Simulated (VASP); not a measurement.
# WF (R3m) in VASP: further runs, part 2 of 3

VASP 6.6.1.

## Step 3: Single point, PBE+D3(BJ)

This run uses another cell than the first one, of 16.38 Å³/atom.

File INCAR:

```
SYSTEM = WF
PREC = Accurate
ENCUT = 520
EDIFF = 1E-7
ISMEAR = -1
SIGMA = 0.05
LREAL = .False.
LASPH = .True.
NELM = 100
ALGO = Normal
ISIF = 2
LWAVE = .False.
LCHARG = .False.
GGA = PE
IVDW = 12
NBANDS = 18
```

File KPOINTS:

```
regular mesh
0
Gamma
  11 11 11
  0 0 0
```

File POSCAR:

```
WF
1.0
    1.3658900000      0.7886000000      5.0696000000
   -1.3658900000      0.7886000000      5.0696000000
    0.0000000000     -1.5771900000      5.0696000000
W F
1 1
Direct
    0.8141200000      0.8141200000      0.8141200000
    0.9371200000      0.9371200000      0.9371200000
```

Potentials or basis: VASP PAW PBE potentials, release 64 (W_sv, F).

The run is started by

```sh
$ cat potpaw_PBE.64/W_sv/POTCAR potpaw_PBE.64/F/POTCAR > POTCAR
$ mpirun -np 1 vasp_std > vasp.out
```

OUTCAR:

```text
SYSTEM = WF
   PREC = Accurate
   ENCUT = 520
   EDIFF = 1E-7
   ISMEAR = -1
   LREAL = .False.
   LASPH = .True.
   NELM = 100
   ISIF = 2
   GGA = PE
   IVDW = 12
 IVDW          = 12

 ion  position               nearest neighbor table
   1  0.814  0.814  0.814-   2 1.87
   2  0.937  0.937  0.937-   1 1.87

  LATTYP: Found a trigonal (rhomboedric) cell.
 ALAT       =     5.3092739251
 COS(alpha) =     0.8676295086

[... 689 lines left out ...]

 [... further k-points ...]

------------------------ aborting loop because EDIFF is reached ----------------------------------------

 Edisp (eV)   -0.47957

 E8    (eV) :    -0.2196

  FORCE on cell =-STRESS in cart. coord.  units (eV):
  Direction    XX          YY          ZZ          XY          YZ          ZX
  --------------------------------------------------------------------------------------
  -------------------------------------------------------------------------------------
  Total      -0.27958    -0.27958     0.04221     0.00000     0.00000     0.00000
  in kB     -13.67157   -13.67156     2.06415     0.00000     0.00000     0.00000
  external pressure =       -8.43 kB  Pullay stress =        0.00 kB

 VOLUME and BASIS-vectors are now :
 -----------------------------------------------------------------------------
  energy-cutoff  :      520.00
  volume of cell :       32.76
      direct lattice vectors                 reciprocal lattice vectors
     1.365890000  0.788600000  5.069600000     0.366061689  0.211345893  0.065751268
    -1.365890000  0.788600000  5.069600000    -0.366061689  0.211345893  0.065751268
     0.000000000 -1.577190000  5.069600000     0.000000000 -0.422691786  0.065751685

 POSITION                                       TOTAL-FORCE (eV/Angst)
 -----------------------------------------------------------------------------------
      0.00000      0.00001     12.38179         0.000000     -0.000000     -0.408895
      0.00000      0.00001     14.25247         0.000000      0.000000      0.408895
 -----------------------------------------------------------------------------------
    total drift:                               -0.000000      0.000016      0.000398

  FREE ENERGIE OF THE ION-ELECTRON SYSTEM (eV)
  ---------------------------------------------------
  free  energy   TOTEN  =       -16.3195595394 eV

  energy  without entropy=      -16.3094362551  energy(sigma->0) =      -16.31449790
```

It took 3.9 min on 1 thread of Intel Xeon 6975P-C (Granite Rapids), shared host; peak memory 0.3 GiB.

Results:

```yaml
Free_energy: -16.3196 eV
Pressure: -0.8 GPa
Largest_force: 0.409 eV/Å
Band_gap_on_the_k_mesh: zero (an odd number of electrons rules out a gap without spin polarisation)
Dispersion_energy_per_atom: -0.240 eV
```

Forces on the atoms (eV/Å):
```
W    0.000  0.000 -0.409
F    0.000  0.000  0.409
```

Caveat: three body term missing; spin-orbit coupling is left out, which moves the levels of the heavy elements; an odd number of electrons without spin polarisation forces a metal; a magnetic or distorted state may lie lower.

## Step 4: Relaxation of cell and atoms, PBE

This run uses another cell than the first one, of 16.38 Å³/atom.

File INCAR:

```
SYSTEM = WF
PREC     = Accurate       ! precision mode
ENCUT    = 600            ! plane-wave cutoff, eV
EDIFF    = 1E-7           ! SCF threshold, eV
ISMEAR   = -1             ! smearing method
SIGMA    = 0.05           ! smearing width, eV
LREAL    = .False.        ! projectors in reciprocal space
LASPH    = .True.         ! aspherical terms in the spheres
NELM     = 60             ! most SCF steps
ALGO     = Normal         ! electronic algorithm
ISIF     = 3              ! what is computed and relaxed
LWAVE    = .False.        ! write WAVECAR
LCHARG   = .False.        ! write CHGCAR
GGA      = PE             ! functional
IBRION   = 2              ! ionic algorithm
NSW      = 60             ! ionic steps
EDIFFG   = -0.01          ! ionic threshold
```

File KPOINTS:

```
Automatic mesh
0
Gamma
  11 11 11
  0 0 0
```

POSCAR is that of step 3.

The run is started by

```sh
$ cat potpaw_PBE.64/W_sv/POTCAR potpaw_PBE.64/F/POTCAR > POTCAR
$ mpirun -np 1 vasp_std > vasp.out
```

Wall time 34 min (1 thread of Intel Xeon 6975P-C (Granite Rapids), shared host); peak memory 0.36 GiB.

It converged, with:

```yaml
Free_energy: -15.8497 eV
Relaxed_volume: 15.77 Å³/atom
Relaxed_cell: a = 5.112 Å, b = 5.112 Å, c = 5.112 Å, α = 31.06°, β = 31.06°, γ = 31.06°
Space_group_after_relaxing_to_0.1_Å: R3m (No. 160)
Energy_gained_by_relaxing: 3.8 meV/atom
Ionic_steps: 13
Pressure_after_relaxing: 0.1 GPa
Largest_force_after_relaxing: 0.005 eV/Å
Band_gap_on_the_k_mesh: zero (an odd number of electrons rules out a gap without spin polarisation)
```

Forces on the atoms (eV/Å):
```
W    0.000  0.000 -0.005
F    0.000  0.000  0.005
```

Step by step:
| step | energy change (eV) | largest force (eV/Å) | pressure (GPa) | volume (Å³) |
| --- | --- | --- | --- | --- |
| 1 | 0.0000 | 0.3973 | 1.67 | 32.76 |
| 2 | 0.0352 | 1.2184 | -5.45 | 33.58 |
| 3 | -0.0026 | 0.0168 | 0.05 | 32.93 |
| 4 | -0.0026 | 0.0275 | 0.10 | 32.92 |
| 5 | -0.0030 | 0.0562 | -0.44 | 32.99 |
| 6 | -0.0030 | 0.0549 | -0.42 | 32.99 |
| 7 | -0.0036 | 0.0536 | -0.39 | 32.89 |
| 8 | -0.0051 | 0.0560 | -0.26 | 32.58 |
| 9 | -0.0070 | 0.0858 | 0.13 | 31.98 |
| 10 | -0.0045 | 0.2433 | 1.46 | 30.77 |
| 11 | -0.0070 | 0.1595 | 0.57 | 31.65 |
| 12 | -0.0073 | 0.1076 | 0.40 | 31.61 |
| 13 | -0.0076 | 0.0054 | 0.06 | 31.54 |

Final structure:
```cif
data_structure
_symmetry_space_group_name_H-M 'P 1'
_symmetry_Int_Tables_number 1
_cell_length_a 5.1117
_cell_length_b 5.1117
_cell_length_c 5.1117
_cell_angle_alpha 31.057
_cell_angle_beta 31.057
_cell_angle_gamma 31.057
_cell_volume 31.54
loop_
_atom_site_label
_atom_site_type_symbol
_atom_site_fract_x
_atom_site_fract_y
_atom_site_fract_z
_atom_site_occupancy
W1 W 0.81075 0.81075 0.81075 1
F1 F 0.94049 0.94049 0.94049 1
```

Levels at points of the mesh, in eV from the Fermi level:
| k point | band 8 | band 9 | band 10 | band 11 | band 12 | band 13 |
| --- | --- | --- | --- | --- | --- | --- |
| (0.00, 0.00, 0.00) | -4.02 | -4.02 | -0.22 | -0.18 | -0.18 | 3.58 |

Caveat: spin-orbit coupling is left out, which moves the levels of the heavy elements; an odd number of electrons without spin polarisation forces a metal; a magnetic or distorted state may lie lower.

## Step 5: Relaxation of cell and atoms, PBE+D3(BJ)

This run uses another cell than the first one, of 16.38 Å³/atom.

File INCAR:

```
SYSTEM = WF
PREC     = Accurate       ! precision mode
ENCUT    = 600            ! plane-wave cutoff, eV
EDIFF    = 1E-6           ! SCF threshold, eV
ISMEAR   = -1             ! smearing method
SIGMA    = 0.05           ! smearing width, eV
LREAL    = .FALSE.        ! projectors in reciprocal space
LASPH    = .TRUE.         ! aspherical terms in the spheres
NELM     = 80             ! most SCF steps
ALGO     = Normal         ! electronic algorithm
ISIF     = 3              ! what is computed and relaxed
LWAVE    = .FALSE.        ! write WAVECAR
LCHARG   = .FALSE.        ! write CHGCAR
GGA      = PE             ! functional
IVDW     = 12             ! dispersion correction
IBRION   = 2              ! ionic algorithm
NSW      = 60             ! ionic steps
EDIFFG   = -0.01          ! ionic threshold
```

File KPOINTS:

```
Automatic mesh
0
G
  11 11 11
  0 0 0
```

POSCAR is that of step 4.

The run is started by

```sh
$ cat potpaw_PBE.64/W_sv/POTCAR potpaw_PBE.64/F/POTCAR > POTCAR
$ mpirun -np 1 vasp_std > vasp.out
```

Wall time 40 min (1 thread of Intel Xeon 6975P-C (Granite Rapids), shared host); peak memory 0.37 GiB.

The run converged. Its results:

* Free energy: -16.3811 eV
* Relaxed volume: 14.45 Å³/atom
* Relaxed cell: a = 4.776 Å, b = 4.776 Å, c = 4.776 Å, α = 33.09°, β = 33.09°, γ = 33.09°
* Space group after relaxing (to 0.1 Å): R3m (No. 160)
* Energy gained by relaxing: 29.7 meV/atom
* Ionic steps: 19
* Pressure after relaxing: 0.0 GPa
* Largest force after relaxing: 0.006 eV/Å
* Band gap on the k mesh: zero (an odd number of electrons rules out a gap without spin polarisation)
* Dispersion energy per atom: -0.278 eV

Forces in eV/Å, atoms in the order of the input:
```
W    0.000  0.000 -0.006
F    0.000  0.000  0.006
```

Stress tensor (GPa, compression positive):
```
-0.07  0.00  0.00
 0.00 -0.07  0.00
 0.00  0.00  0.03
```

Step by step:
```csv
step,energy change (eV),largest force (eV/Å),pressure (GPa),volume (Å³)
1,0.0000,0.4047,-0.87,32.76
2,0.0052,0.5977,-2.46,32.34
3,-0.0037,0.0090,-1.55,32.60
4,-0.0112,0.1289,0.19,31.96
5,-0.0143,0.2814,2.21,31.31
6,-0.0188,0.2693,2.12,31.15
7,-0.0309,0.2577,1.87,30.70
8,-0.0486,0.3324,2.02,29.78
9,-0.0344,0.8528,4.56,27.93
10,-0.0503,0.6081,3.11,29.07
11,-0.0581,0.2137,1.03,28.98
12,-0.0593,0.0295,-0.35,28.91
13,-0.0594,0.0016,-0.15,28.92
14,-0.0594,0.0101,-0.22,28.92
15,-0.0594,0.0005,-0.17,28.90
16,-0.0594,0.0280,0.14,28.87
17,-0.0594,0.0135,0.01,28.89
18,-0.0594,0.0116,0.01,28.89
19,-0.0594,0.0061,-0.04,28.90
```

Final structure:
```xyz
2
Lattice="1.3600 0.7852 4.5104 -1.3600 0.7852 4.5104 0.0000 -1.5703 4.5104" Properties=species:S:1:pos:R:3 pbc="T T T"
W     0.0000    0.0000   10.8906
F     0.0000    0.0000   12.8059
```

Levels at points of the mesh, in eV from the Fermi level:
```tsv
k point	band 8	band 9	band 10	band 11	band 12	band 13
(0.00, 0.00, 0.00)	-4.27	-4.27	-0.21	-0.21	0.01	3.58
```

Caveat: spin-orbit coupling is left out, which moves the levels of the heavy elements; an odd number of electrons without spin polarisation forces a metal; a magnetic or distorted state may lie lower.

[end of part 2 of 3]
